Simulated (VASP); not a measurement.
# MgB2 (P6/mmm) in VASP: a series of runs

Aim: see how the results for MgB2 move with the level of theory and the settings. Levels: PBEsol, LDA. Tasks: elastic constants, single point.

All numbers are computed with VASP 6.6.1; they aren't measurements. Logs are shortened: lines on timing, memory, paths and dates and some standing lists are left out, and cuts for length are marked.

**1. The cell of the first run**

The structure is hexagonal, space group P6/mmm (No. 191). The conventional cell has a = 3.085 Å, b = 3.085 Å, c = 3.523 Å, α = 90.00°, β = 90.00°, γ = 120.00°. Mg (site symmetry 6/mmm) has 12 B at 2.51 Å and 6 Mg at 3.08 to 3.09 Å within 3.3 Å. B (site symmetry -6m2) has 3 B at 1.78 Å within 2.4 Å.

**2. Elastic constants, PBEsol**

The input, INCAR:

```
PREC     = Accurate       # precision mode
ENCUT    = 600            # plane-wave cutoff, eV
EDIFF    = 1E-8           # SCF threshold, eV
ISMEAR   = -1             # smearing method
SIGMA    = 0.05           # smearing width, eV
LREAL    = False          # projectors in reciprocal space
LASPH    = True           # aspherical terms in the spheres
NELM     = 80             # most SCF steps
ALGO     = Normal         # electronic algorithm
ISIF     = 3              # what is computed and relaxed
LWAVE    = False          # write WAVECAR
LCHARG   = True           # write CHGCAR
GGA      = PS             # functional
NBANDS   = 11             # bands
IBRION   = 6              # ionic algorithm
NFREE    = 2            
POTIM    = 0.015          # step
NSW      = 1              # ionic steps
```

The input, KPOINTS:

```
Automatic mesh
0
Gamma
  7 7 6
```

The input, POSCAR:

```
MgB2
1.0
    3.0850000000      0.0000000000      0.0000000000
   -1.5425000000      2.6716883707      0.0000000000
    0.0000000000      0.0000000000      3.5230000000
Mg B
1 2
Direct
    0.0000000000      0.0000000000      0.0000000000
    0.6666666667      0.3333333333      0.5000000000
    0.3333333333      0.6666666667      0.5000000000
```

Potentials or basis: VASP PAW PBE potentials, release 64 (Mg, B).

Launch:

```
$ cat potpaw_PBE.64/Mg/POTCAR potpaw_PBE.64/B/POTCAR > POTCAR
$ mpirun -np 1 vasp_std > vasp.out
```

OUTCAR:

```text
PREC = Accurate
   ENCUT = 600
   EDIFF = 1E-8
   ISMEAR = -1
   LREAL = False
   LASPH = True
   NELM = 80
   ISIF = 3
   GGA = PS
   IBRION = 6
   NFREE = 2
   POTIM = 0.015
   NSW = 1

 ion  position               nearest neighbor table
   1  0.000  0.000  0.000-   2 2.51   3 2.51   2 2.51   3 2.51   2 2.51   2 2.51   3 2.51   3 2.51
                             2 2.51   2 2.51   3 2.51   3 2.51
   2  0.667  0.333  0.500-   3 1.78   3 1.78   3 1.78   1 2.51   1 2.51   1 2.51   1 2.51   1 2.51
                             1 2.51
   3  0.333  0.667  0.500-   2 1.78   2 1.78   2 1.78   1 2.51   1 2.51   1 2.51   1 2.51   1 2.51
                             1 2.51

  LATTYP: Found a hexagonal cell.
 ALAT       =     3.0850000000
 C/A-ratio  =     1.1419773096

  Lattice vectors:

 A1 = (   3.0850000000,   0.0000000000,   0.0000000000)
 A2 = (  -1.5425000000,   2.6716883707,   0.0000000000)
 A3 = (   0.0000000000,   0.0000000000,   3.5230000000)

Analysis of symmetry for initial positions (statically):
=====================================================================
 Subroutine PRICEL returns:
 Original cell was already a primitive cell.

 Routine SETGRP: Setting up the symmetry group for a
 hexagonal supercell.

 Subroutine GETGRP returns: Found 24 space group operations
 (whereof 24 operations were pure point group operations)
 out of a pool of 24 trial point group operations.

The static configuration has the point symmetry D_6h.

Analysis of symmetry for dynamics (positions and initial velocities):
=====================================================================
 Subroutine PRICEL returns:
 Original cell was already a primitive cell.

 Routine SETGRP: Setting up the symmetry group for a
 hexagonal supercell.

 Subroutine GETGRP returns: Found 24 space group operations
 (whereof 24 operations were pure point group operations)
 out of a pool of 24 trial point group operations.

The dynamic configuration has the point symmetry D_6h.

 Subroutine INISYM returns: Found 24 space group operations
 (whereof 24 operations are pure point group operations),
 and found     1 'primitive' translations

----------------------------------------------------------------------------------------

                                     Primitive cell

  volume of cell :      29.0371

  direct lattice vectors                    reciprocal lattice vectors
     3.085000000  0.000000000  0.000000000     0.324149109  0.187147575  0.000000000
    -1.542500000  2.671688371  0.000000000     0.000000000  0.374295150  0.000000000
     0.000000000  0.000000000  3.523000000     0.000000000  0.000000000  0.283848992

  length of vectors
     3.085000000  3.085000000  3.523000000     0.374295150  0.374295150  0.283848992

  position of ions in fractional coordinates (direct lattice)
     0.000000000  0.000000000  0.000000000
     0.666666667  0.333333333  0.500000000
     0.333333333  0.666666667  0.500000000

  ion indices of the primitive-cell ions
   primitive index   ion index
                 1           1
                 2           2
                 3           3

----------------------------------------------------------------------------------------

 KPOINTS: Automatic mesh

Automatic generation of k-mesh.
 Grid dimensions read from file:
 generate k-points for:    7    7    6

 Generating k-lattice:

  Cartesian coordinates                     Fractional coordinates (reciprocal lattice)
     0.046307016  0.026735368  0.000000000     0.142857143  0.000000000  0.000000000
     0.000000000  0.053470736  0.000000000     0.000000000  0.142857143  0.000000000
     0.000000000  0.000000000  0.047308165     0.000000000  0.000000000  0.166666667
[... 115 lines left out ...]
  in kB      -39.2993661    -39.2993661    -18.9066088     -0.0000000      0.0000000      0.0000000
  external PRESSURE =     -32.5017803 kB  Pullay stress =       0.0000000 kB
[... 92 lines left out ...]
  FREE ENERGIE OF THE ION-ELECTRON SYSTEM (eV)
  ---------------------------------------------------
  free  energy   TOTEN  =       -16.2300241210 eV

  energy  without entropy=      -16.2235131060  energy(sigma->0) =      -16.22676861

[... ionic steps 4 to 18 ...]

--------------------------------------- Ionic step       19  -------------------------------------------

 number of electron       8.0000000 magnetization

------------------------ aborting loop because EDIFF is reached ----------------------------------------
[... 69 lines left out ...]
--------------------------------------- Ionic step       21  -------------------------------------------

 number of electron       8.0000000 magnetization

 Free energy of the ion-electron system (eV)
  ---------------------------------------------------
  ext. energy  EPLUGINS =         0.00000000
  ---------------------------------------------------
  free energy    TOTEN  =       -16.22667125 eV

  energy without entropy =      -16.21973163  energy(sigma->0) =      -16.22320144

 E-fermi :   5.0525     XC(G=0): -10.9948

 val. band max:        5.0334547967   @ k =   0.4286   0.0000   0.0000
 cond. band min:       5.0892287333   @ k =   0.1429  -0.0000   0.3333
 fundamental gap:      0.0557739366
 Fermi energy:         5.0525471174

 k-point     1 :       0.0000    0.0000    0.0000
  band No.  band energies     occupation
      1      -7.2127      2.00000
      2       2.2603      2.00000
      3       5.5557      0.00009
      4       5.5557      0.00009
      5       6.8319      0.00000
      6      11.4604      0.00000
      7      11.4604      0.00000
      8      13.3112      0.00000
      9      15.1375      0.00000
     10      17.7367      0.00000
     11      21.3003      0.00000
[... 309 lines left out ...]
 k-point    24 :       0.2857    0.2857    0.3333
  band No.  band energies     occupation
      1      -2.5036      2.00000
      2      -0.6468      2.00000
      3       0.3277      2.00000
      4       2.9181      2.00000
      5       4.9364      1.82139
      6       9.8772      0.00000
      7      15.0436      0.00000
      8      15.5763      0.00000
      9      16.2839      0.00000
     10      18.2554      0.00000
     11      19.6395      0.00000

 [... further k-points ...]

------------------------ aborting loop because EDIFF is reached ----------------------------------------

  FORCE on cell =-STRESS in cart. coord.  units (eV):
  Direction    XX          YY          ZZ          XY          YZ          ZX
  --------------------------------------------------------------------------------------
  -------------------------------------------------------------------------------------
  Total       -0.7109825     -0.7109825     -0.3419922      0.0000000      0.0000000      0.0000000
  in kB      -39.2297825    -39.2297825    -18.8700576      0.0000000      0.0000000      0.0000000
  external PRESSURE =     -32.4432075 kB  Pullay stress =       0.0000000 kB
[... 18 lines left out ...]
  FREE ENERGIE OF THE ION-ELECTRON SYSTEM (eV)
  ---------------------------------------------------
  free  energy   TOTEN  =       -16.2266712525 eV

  energy  without entropy=      -16.2197316280  energy(sigma->0) =      -16.22320144

 INTERNAL STRAIN TENSORS FROM STRAINED CELLS
 ============================================

 INTERNAL STRAIN TENSOR FOR ION    1 for displacements in x,y,z  (eV/Angst):
          X           Y           Z          XY          YZ          ZX
  --------------------------------------------------------------------------------
  x    -0.00000     0.00000    -0.00000     0.00000     0.00000    -0.00000
  y     0.00000    -0.00000     0.00000    -0.00000     0.00000     0.00000
  z     0.00000     0.00000    -0.00000     0.00000     0.00000     0.00000

 INTERNAL STRAIN TENSORS FROM DISPLACED ATOMS
 ============================================

 INTERNAL STRAIN TENSOR FOR ION    1 for displacements in x,y,z  (eV/Angst):
          X           Y           Z          XY          YZ          ZX
  --------------------------------------------------------------------------------
  x     0.00000     0.00000     0.00000     0.00000     0.00000     0.00000
  y     0.00000     0.00000     0.00000     0.00000     0.00000     0.00000
  z     0.00000     0.00000     0.00000     0.00000     0.00000     0.00000

 INTERNAL STRAIN TENSOR FOR ION    3 for displacements in x,y,z  (eV/Angst):
          X           Y           Z          XY          YZ          ZX
  --------------------------------------------------------------------------------
  x    -0.00000    -0.00000     0.00000    -4.28647     0.00000     0.00000
  y    -4.28647     4.28647     0.00000     0.00000     0.00000     0.00000
  z     0.00000     0.00000     0.00000     0.00000     0.00000     0.00000

 Eigenvectors and eigenvalues of the dynamical matrix
 ----------------------------------------------------

   1 f  =   20.288475 THz   127.476248 2PiTHz  676.750683 cm-1    83.906353 meV
             X         Y         Z           dx          dy          dz
      0.000000  0.000000  0.000000    -0.000000    0.000000   -0.000000
      1.542500  0.890563  1.761500    -0.000000    0.000000   -0.707107
     -0.000000  1.781126  1.761500     0.000000   -0.000000    0.707107
[... 43 lines left out ...]
   9 f/i=    0.000170 THz     0.001067 2PiTHz    0.005666 cm-1     0.000703 meV
             X         Y         Z           dx          dy          dz
      0.000000  0.000000  0.000000     0.000030    0.000014   -0.727478
      1.542500  0.890563  1.761500     0.000020    0.000009   -0.485168
     -0.000000  1.781126  1.761500     0.000020    0.000009   -0.485168

--------------------------------------------------------------------------------------------------------

 ELASTIC MODULI CONTR FROM IONIC RELAXATION (kBar)
 Direction    XX          YY          ZZ          XY          YZ          ZX
 --------------------------------------------------------------------------------
 XX        -174.1900    174.1900      0.0000     -0.0000      0.0000      0.0000
 YY         174.1900   -174.1900      0.0000      0.0000      0.0000      0.0000
 ZZ           0.0000      0.0000      0.0000      0.0000      0.0000      0.0000
 XY          -0.0000      0.0000      0.0000   -174.1900      0.0000      0.0000
 YZ           0.0000      0.0000      0.0000      0.0000      0.0000      0.0000
 ZX           0.0000      0.0000      0.0000      0.0000      0.0000      0.0000
 --------------------------------------------------------------------------------

 TOTAL ELASTIC MODULI (kBar)
 Direction    XX          YY          ZZ          XY          YZ          ZX
 --------------------------------------------------------------------------------
 XX        3947.1007    707.9659    383.3141     -0.0000      0.0000      0.0000
 YY         707.9659   3947.1007    383.3141      0.0000      0.0000     -0.0000
 ZZ         383.3141    383.3141   2540.8336      0.0000      0.0000      0.0000
 XY          -0.0000      0.0000      0.0000   1619.5674      0.0000     -0.0000
 YZ          -0.0000      0.0000      0.0000      0.0000    735.2157      0.0000
 ZX           0.0000     -0.0000      0.0000     -0.0000      0.0000    735.2157
 --------------------------------------------------------------------------------
```

It took 2.5 min on 1 thread of Intel Xeon 6975P-C (Granite Rapids), shared host; peak memory 0.22 GiB.

What came out:

```yaml
Voigt_bulk_modulus: 145 GPa
Highest_phonon_frequency_at_Γ: 677 cm⁻¹
```

Phonon frequencies in cm⁻¹ (negative: imaginary):
| q point | frequencies |
| --- | --- |
| (0.000, 0.000, 0.000) | 0 0 0 330 330 399 541 541 677 |

Elastic tensor in Voigt notation (GPa, in the Cartesian axes of the cell as first typed):
```
391  67  35   0   0   0
 67 391  35   0   0   0
 35  35 252   0   0   0
  0   0   0  74   0   0
  0   0   0   0  74   0
  0   0   0   0   0 162
```

Clamped-ion elastic tensor (GPa):
```
408  49  35   0   0   0
 49 408  35   0   0   0
 35  35 252   0   0   0
  0   0   0  74   0   0
  0   0   0   0  74   0
  0   0   0   0   0 179
```

On the elastic constants: the pressures along x, y and z are −3.9, −3.9 and −1.9 GPa, from OUTCAR's first "in kB" line. By the convention of its IBRION = 6 tables, VASP leaves the pressure out of the nine constants of the upper-left block (C11, C12, …, C33). The slopes of stress against strain, which give the moduli and decide stability, include it. So each of those nine had the mean of the pressures along its two axes added, and the others, such as C44, are unchanged. For a stress that isn't hydrostatic this is approximate, and the constants may still be off by about 2 GPa. That makes C11 391 GPa in place of 395, and the Voigt bulk modulus 145 GPa in place of 149. The table in the OUTCAR excerpt is as VASP printed it.

Caveat: the cell is under stress, which shifts elastic constants; the PAW data sets were made with another functional, which shifts forces and pressure a little.

**3. Single point, LDA**

POSCAR is that of step 2.

The input, INCAR.step1:

```
SYSTEM = MgB2
  PREC = Accurate
  ENCUT = 750
  EDIFF = 1E-6
  ISMEAR = -1
  SIGMA = 0.05
  LREAL = .False.
  LASPH = .True.
  NELM = 120
  ALGO = Normal
  ISIF = 2
  LWAVE = .False.
  LCHARG = .True.
  NBANDS = 15
  GGA_COMPAT = .False.
  NEDOS = 2001
  LORBIT = 11
```

The input, KPOINTS.step1:

```
regular mesh
0
Gamma
  10 10 8
  0 0 0
```

The input, INCAR.step2:

```
SYSTEM = MgB2
  PREC = Accurate
  ENCUT = 750
  EDIFF = 1E-6
  ISMEAR = -5
  SIGMA = 0.05
  LREAL = .False.
  LASPH = .True.
  NELM = 120
  ALGO = Normal
  ISIF = 2
  LWAVE = .False.
  LCHARG = .False.
  LORBIT = 11
  NBANDS = 15
  NEDOS = 2001
  ICHARG = 11
  GGA_COMPAT = .False.
```

The input, KPOINTS.step2:

```
regular mesh
0
Gamma
  15 15 12
  0 0 0
```

Potentials or basis: VASP PAW LDA potentials, release 64 (Mg_sv, B).

Launch:

```
$ cat potpaw_LDA.64/Mg_sv/POTCAR potpaw_LDA.64/B/POTCAR > POTCAR
$ cp INCAR.step1 INCAR
$ cp KPOINTS.step1 KPOINTS
$ mpirun -np 1 vasp_std > vasp.out
$ cp INCAR.step2 INCAR
$ cp KPOINTS.step2 KPOINTS
$ mpirun -np 1 vasp_std > vasp.out
```

Run time: 1.7 min. Hardware: 1 thread of AMD EPYC 7R43 (Zen 3), shared host; peak memory 0.21 GiB.

The run converged. Its results:

```yaml
Valence_electrons_inside_the_program's_atomic_spheres: Mg 8.12; B 1.92
```

Levels at points of the mesh, in eV from the Fermi level:
```tsv
k point	band 6	band 7	band 8	band 9	band 10	band 11
(0.00, 0.00, 0.00)	-2.87	0.41	0.41	1.69	6.32	6.32
(0.00, 0.00, 0.50)	-7.37	0.78	0.78	6.66	6.66	7.93
```

Caveat: tetrahedron occupations give inexact forces and stress in metals.
